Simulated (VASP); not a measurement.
A run of VASP 6.6.1 is set up as follows.

INCAR

```
  ALGO = Normal
  AMIX = 0.1
  AMIX_MAG = 0.4
  BMIX = 1E-4
  BMIX_MAG = 1E-4
  DIPOL = 0.5 0.5 0.321
  EDIFF = 1E-6
  ENCUT = 640
  GGA = PE
  GGA_COMPAT = F
  IDIPOL = 3
  ISIF = 2
  ISMEAR = 0
  ISPIN = 2
  KPAR = 4
  LASPH = T
  LCHARG = F
  LDIPOL = T
  LORBIT = 11
  LREAL = F
  LWAVE = F
  MAGMOM = 0 0 0 0 0 0 0 0 1
  NBANDS = 30
  NELM = 300
  NELMDL = -8
  PREC = Accurate
  SIGMA = 0.05
```

The input KPOINTS:

```
k-points
0
Gamma
  9 5 1
```

The input POSCAR:

```
Si4HC4
1.0
    3.0920147307      0.0000000000      0.0000000000
    0.0000000000      5.0738209340      0.0000000000
    0.0000000000      0.0000000000     18.9686857191
Si C H
4 4 1
Direct
    0.0000000000      0.9954360513      0.2108738612
    0.5000000000      0.4954360513      0.2579297186
    0.5000000000      0.9936728499      0.3565277206
    0.0000000000      0.4650509319      0.3853429995
    0.0000000000      0.6195639487      0.2108738612
    0.5000000000      0.1195639487      0.2579297186
    0.5000000000      0.6250367811      0.3569005390
    0.0000000000      0.1238202602      0.3937376490
    0.5000000000      0.2904869269      0.4583058182
```

Potentials or basis: VASP PAW PBE potentials, release 64 (Si, C, H).

Launch:

```bash
$ cat potpaw_PBE.64/Si/POTCAR potpaw_PBE.64/C/POTCAR potpaw_PBE.64/H/POTCAR > POTCAR
$ mpirun -np 4 vasp_std > vasp.out
```

Task: What does it give for the net moment?

Result: 0.33 μB per cell.

Task: Predict the site moments.

Result: Si +0.02, +0.00, +0.01, -0.00; C -0.00, +0.00, +0.03 (each value once); H +0.05 μB.

Forces in eV/Å, atoms in the order of the input:
```
Si   0.000 -2.202  1.809
Si   0.000  0.803 -2.714
Si   0.000 -0.651 -0.661
Si   0.000  0.449  1.030
C    0.000  1.208  1.571
C    0.000  0.318 -0.497
C    0.000  0.249 -0.444
C    0.000 -0.327 -0.117
H    0.000  0.153  0.023
```

Cost: the PBE single point behind this (9 atoms in its input) took 31 min on 4 MPI ranks of Intel Xeon Platinum 8259CL (Skylake/Cascade Lake). The host was shared, so the time is rough.
